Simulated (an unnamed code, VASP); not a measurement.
**GaPH2 in VASP and in the unnamed code**

```
CELL_PARAMETERS angstrom
3.72300 0.00000 0.00000
-1.86150 3.22421 0.00000
0.00000 0.00000 32.00000
ATOMIC_POSITIONS crystal
Ga 0.33333 0.66667 0.51182
P 0.66667 0.33333 0.48864
H 0.33333 0.66667 0.55793
H 0.66667 0.33333 0.44652
```

Alike in both runs: task single point; functional PBE; dispersion D3(BJ); k mesh 9 × 9 × 1; occupations gaussian, width 0.02 eV; no spin polarisation.

```csv
,VASP,unnamed code
version,VASP 6.6.1,unnamed code
potentials or method,"VASP PAW PBE potentials, release 64 (Ga_d, P, H), cutoff 400 eV","scalar-relativistic, plane waves, PAW"
valence electrons in the cell,20,20
```

|  | VASP | unnamed code | unnamed code less VASP |
| --- | --- | --- | --- |
| gap on the k mesh at the Fermi level (eV) | 2.85 | 2.86 | +0.004 |
| least direct gap on the mesh (eV) | 2.85 | 2.86 | +0.004 |
| rms of the force components (eV/Å) | 0.690 | 0.703 | +0.0138 |

Atom by atom the forces differ by 0.017 eV/Å (rms over components).

Time and hardware:

|  | VASP | unnamed code |
| --- | --- | --- |
| wall time | not given | 6.2 s |
| run on | 1 core | 1 thread |
| processor | Intel Xeon 6975P-C (Granite Rapids) | Arm Neoverse V2 |
| launch command | `mpirun -np 1 vasp_std > vasp.out` | `dft run input.yaml --threads 1 --pin off --max-ram 3072MiB --backend cpu --events-out ev --progress --plain --runs-dir out` |

Each run was timed once on a host shared with other jobs, which can slow it. A run may also have computed things that aren't shown. The unnamed code was a development build.
